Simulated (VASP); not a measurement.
Runs of VASP 6.6.1 on BN (Qingsongite). The structure is cubic, space group F-43m (No. 216). The conventional cell has a = 3.610 Å, b = 3.610 Å, c = 3.610 Å, α = 90.00°, β = 90.00°, γ = 90.00°. Within 2.1 Å of B (site symmetry -43m) lie 4 N at 1.56 Å. N (site symmetry -43m) has 4 B at 1.56 Å within 2.1 Å. 

| task | level | potentials or basis | k mesh | cutoff (eV) | GW scheme | GW iterations | cutoff of the response function | frequency points | empty bands | gap on the mesh (eV) | pressure (GPa) |
| --- | --- | --- | --- | --- | --- | --- | --- | --- | --- | --- | --- |
| single point | PBE | VASP PAW PBE potentials, release 64 (B, N) | 12 × 12 × 12 | 600 | - | - | - | - | - | 4.46 | 4.7 |
| single point | r2SCAN | VASP PAW PBE potentials, release 64 (B, N) | 6 × 6 × 6 | 660 | - | - | - | - | - | (b) | 1.2 |
| single point | PBEsol | VASP PAW PBE potentials, release 64 (B, N) | 4 × 4 × 4 | 600 | - | - | - | - | - | 4.25 | (a) |
| single point | LDA | VASP PAW LDA potentials, release 64 (B, N) | 4 × 4 × 4 | 600 | - | - | - | - | - | 4.32 | -8.0 |

Alike in all rows: no spin polarisation; cell as given; smearing gaussian 0.01 eV.

**Question.** Fill in the values left out.

**Answer.** (a) -0.3; (b) 4.98.

Caveats: some runs use coarse meshes; the PAW data sets were made with another functional, which shifts forces and pressure a little (some runs).

A k mesh can miss the band edges.

Wall times with 2 atoms in the input: LDA single point, 1.1 s; PBEsol single point, 1.4 s; PBE single point, 4 s; r2SCAN single point, 7.6 s. They ran on one MPI rank of Intel Xeon 6975P-C (Granite Rapids). Launch command: `mpirun -np 1 vasp_std > vasp.out`. Each time covers all that its run computed. The hosts were shared, so the times are rough.
